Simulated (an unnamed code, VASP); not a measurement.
**Two plane-wave programs on Au**

```xyz
6
Lattice="2.0455 -2.0455 0.0000 2.0455 0.0000 -2.0455 10.9095 6.8183 6.8183" Properties=species:S:1:pos:R:3 pbc="T T T"
Au    3.4090   -0.6820   -0.6820
Au    7.5000    7.5000    7.5000
Au    3.4090    1.3635    1.3635
Au    7.5000    3.4090    3.4090
Au    3.4090    3.4090    3.4090
Au    7.5000    5.4545    5.4545
```

Alike in both runs: task single point; functional PBE; k mesh 18 × 18 × 4; occupations gaussian, width 0.15 eV; no spin polarisation.

```csv
,VASP,unnamed code
version,VASP 6.6.1,unnamed code
potentials or method,"VASP PAW PBE potentials, release 64 (Au)","scalar-relativistic, plane waves, PAW"
plane-wave cutoff (eV),520,420
valence electrons in the cell,66,114
```

The unnamed code gave:

```
gap on the k mesh at the Fermi level (eV)                     : none
pressure (GPa)                                                : 7.9
traceless stress, the component that is largest in VASP (GPa) : 0.11
rms of the force components (eV/Å)                            : 0.023
```

Q: Estimate VASP's values.

A: gap on the k mesh at the Fermi level (eV): none; pressure (GPa): 7.7; traceless stress, the component that is largest in VASP (GPa): 0.10; rms of the force components (eV/Å): 0.024.

Atom by atom the forces differ by 0.000 eV/Å (rms over components). A gap of «none» marks a metal or a gap that the smearing closes. VASP's potentials hold 66 valence electrons a cell and the unnamed code's 114, so a difference there can come from the potentials and not from the codes.

Spin-orbit coupling is off throughout.

Run times:

- unnamed code: 92 s of wall time on 2 threads of an Intel Xeon at 2.5 GHz (Skylake/Cascade Lake), started by `dft run input.yaml --threads 2 --pin off --max-ram 5120MiB --backend cpu --events-out ev --progress --plain --runs-dir out`.

Each run was timed once on a shared host, so it is rough. A run may also have computed things that aren't shown. The unnamed code was a development build. These times show the scale of the cost.
